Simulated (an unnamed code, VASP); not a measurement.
## Li16C: VASP beside the unnamed code

```
Li C
1.0
     6.98000    0.00000    0.00000
     0.00000    6.98000    0.00000
     0.00000    0.00000    6.98000
Li C
16 1
Direct
  0.00013 0.03356 0.96996
  0.50025 0.97557 0.96956
  0.00022 0.40249 0.05881
  0.00014 0.03354 0.52978
  0.27993 0.21565 0.24990
  0.50018 0.54051 0.03711
  0.50025 0.97550 0.53020
  0.72043 0.21568 0.24991
  0.00022 0.40255 0.44089
  0.19123 0.84677 0.24985
  0.28051 0.27362 0.74982
  0.50018 0.54054 0.46259
  0.80918 0.84669 0.24986
  0.71983 0.27373 0.74982
  0.21296 0.70872 0.74987
  0.78746 0.70868 0.74987
  0.00016 0.12445 0.24988
```

Alike in both runs: functional PBE; dispersion D3(BJ); k mesh 4 × 4 × 4; occupations fermi-dirac, width 0.05 eV; no spin polarisation.

The unnamed code relaxed the structure, and its values are those at the end. VASP's run is a single point on that final structure, the one shown.

|  | VASP | unnamed code |
| --- | --- | --- |
| version | VASP 6.6.1 | unnamed code |
| potentials or method | VASP PAW PBE potentials, release 64 (Li_sv, C) | scalar-relativistic, plane waves, PAW |
| plane-wave cutoff (eV) | 520 | 420 |
| valence electrons in the cell | 52 | 52 |

|  | VASP | unnamed code | unnamed code less VASP |
| --- | --- | --- | --- |
| rms of the force components (eV/Å) | 0.003 | 0.001 | -0.0016 |

Noted on VASP's run: the cutoff is under 1.25 times that of the potentials, so the pressure is a little rough.

How long it took:

|  | VASP | unnamed code |
| --- | --- | --- |
| wall time | not given | 268 s |
| run on | 1 core | 2 threads |
| processor | Intel Xeon 6975P-C (Granite Rapids) | Intel Xeon at 2.5 GHz (Skylake/Cascade Lake) |
| launch command | `mpirun -np 1 vasp_std > vasp.out` | `dft run input.yaml --threads 2 --pin off --max-ram 5120MiB --backend cpu --events-out ev --progress --plain --runs-dir out` |

Each time is that of a single run on a host shared with other jobs, which can slow it. The unnamed code's time covers its whole relaxation, of 9 steps. The unnamed code was a development build.
